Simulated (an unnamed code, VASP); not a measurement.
## One calculation of In3AuF3, two programs

Contents of INCAR:

```
SYSTEM = In3AuF3
  PREC = Accurate
  ENCUT = 600
  EDIFF = 1E-6
  ISMEAR = 0
  SIGMA = 0.1
  LREAL = .False.
  LASPH = .True.
  NELM = 200
  ALGO = Normal
  ISIF = 2
  LWAVE = .False.
  LCHARG = .False.
  ISPIN = 2
  MAGMOM = 0 0 0 1 0 0 0
  LORBIT = 11
  LMAXMIX = 4
  GGA = PE
  NBANDS = 48
  GGA_COMPAT = .False.
```

File KPOINTS:

```
regular mesh
0
Gamma
  4 2 4
  0 0 0
```

Contents of POSCAR:

```
In3AuF3
1.0
    4.5053267684      0.0000000000      0.0000000000
    0.0000000000      7.8448483966      0.0000000000
    0.0000000000      0.0000000000      4.5657131743
In Au F
3 1 3
Direct
    0.5000000000      0.7065774977      0.1863591968
    0.5000000000      0.2934225023      0.1863591968
    0.0000000000      0.0000000000      0.6931016834
    0.0000000000      0.5000000000      0.2133397290
    0.5000000000      0.0000000000      0.2024265611
    0.5000000000      0.7818853807      0.7014101365
    0.5000000000      0.2181146193      0.7014101365
```

Input for the unnamed code:

```yaml
crystal:
  lattice:
    - [4.5053267684, 0.0, 0.0]
    - [0.0, 7.8448483966, 0.0]
    - [0.0, 0.0, 4.5657131743]
  atoms:
    - { symbol: In, position: [0.5, 0.7065774977, 0.1863591968] }
    - { symbol: In, position: [0.5, 0.2934225023, 0.1863591968] }
    - { symbol: In, position: [0.0, 0.0, 0.6931016834] }
    - { symbol: Au, position: [0.0, 0.5, 0.213339729], spin: 1.0 }
    - { symbol: F, position: [0.5, 0.0, 0.2024265611] }
    - { symbol: F, position: [0.5, 0.7818853807, 0.7014101365] }
    - { symbol: F, position: [0.5, 0.2181146193, 0.7014101365] }
basis:
  ecutwfc: 420
kpoints:
  mp_grid: { grid: [4, 2, 4] }
hamiltonian:
  xc: pbe
scf:
  occupations: { method: gaussian, width: 0.1 }
  lower_state_search: "off"
output:
  forces: true
  stress: true
  eigenvalues: true
  populations: true
magnetization:
  spin_polarized: true
```

Alike in both runs: task single point; functional PBE; k mesh 4 × 2 × 4; occupations gaussian, width 0.1 eV; collinear spin.

|  | VASP | unnamed code |
| --- | --- | --- |
| version | VASP 6.6.1 | unnamed code |
| potentials or method | VASP PAW PBE potentials, release 64 (In_d, Au, F), cutoff 600 eV | scalar-relativistic, plane waves, PAW |
| valence electrons in the cell | 71 | 79 |

```csv
,VASP,unnamed code,unnamed code less VASP
gap on the k mesh at the Fermi level (eV),none,none,-
pressure (GPa),-1.0,-1.0,+0.08
"traceless stress, the component that is largest in VASP (GPa)",-0.73,-0.72,+0.003
rms of the force components (eV/Å),0.053,0.053,+0.0002
net moment per atom (μB),0.00,0.00,0.000
```

Atom by atom the forces differ by 0.010 eV/Å (rms over components). A gap of «none» marks a metal or a gap that the smearing closes. The functional is the same, so the differences come from potentials, cutoffs and numerics. VASP's potentials hold 71 valence electrons a cell and the unnamed code's 79, so a difference there can come from the potentials and not from the codes. The unnamed code's warnings: seeded moment not kept.

The k mesh is coarse, so the values compare programs but aren't converged. Spin-orbit coupling is off throughout.

How long it took:

- unnamed code: 56 s of wall time on 1 thread of an Arm Neoverse V1, started by `dft run input.yaml --threads 1 --pin off --max-ram 2560MiB --backend cpu --events-out ev --progress --plain --runs-dir out`.

Each run was timed once on a host shared with other jobs, which can slow it. A time includes anything else that the run computed. The unnamed code was a development build.
